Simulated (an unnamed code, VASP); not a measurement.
La4HfO: VASP beside the unnamed code

```
La Hf O
1.0
     0.00000    4.82134    4.82134
     4.82134    0.00000    4.82134
     4.82134    4.82134    0.00000
La Hf O
4 1 1
Cartesian
  5.9223 3.7204 5.9223
  3.7204 3.7204 3.7204
  3.7204 5.9223 5.9223
  5.9223 5.9223 3.7204
  0.0000 0.0000 0.0000
  2.4107 2.4107 2.4107
```

Alike in both runs: task relaxation of cell and atoms; functional PBE; k mesh 8 × 8 × 8; occupations gaussian, width 0.1 eV; no spin polarisation.

|  | VASP | unnamed code |
| --- | --- | --- |
| version | VASP 6.6.1 | unnamed code |
| potentials or method | VASP PAW PBE potentials, release 64 (La, Hf_pv, O) | scalar-relativistic, plane waves, PAW |
| plane-wave cutoff (eV) | 600 | 420 |
| valence electrons in the cell | 60 | 76 |

|  | VASP | unnamed code | unnamed code less VASP |
| --- | --- | --- | --- |
| gap on the k mesh at the Fermi level, each at its own relaxed structure (eV) | none | none | - |
| relaxed volume (Å³/atom) | 37.35 | 37.44 | +0.091 |
| relaxed length of the cell vector where the two differ most in proportion (Å) | 6.818 | 6.823 | +0.0055 |

A gap of «none» marks a metal or a gap that the smearing closes. VASP's potentials hold 60 valence electrons a cell and the unnamed code's 76, so a difference there can come from the potentials and not from the codes.

Neither program's run includes spin-orbit coupling.

How long it took:

- unnamed code: 43 s of wall time on 1 thread of an AMD EPYC 9R45 (Zen 5), started by `dft run input.yaml --threads 1 --pin off --max-ram 2560MiB --backend cpu --events-out ev --progress --plain --runs-dir out`.

Each time is that of a single run on a host shared with other jobs, which can slow it. The unnamed code's time covers its whole relaxation, of 3 steps. The unnamed code was a development build. These times show the scale of the cost.
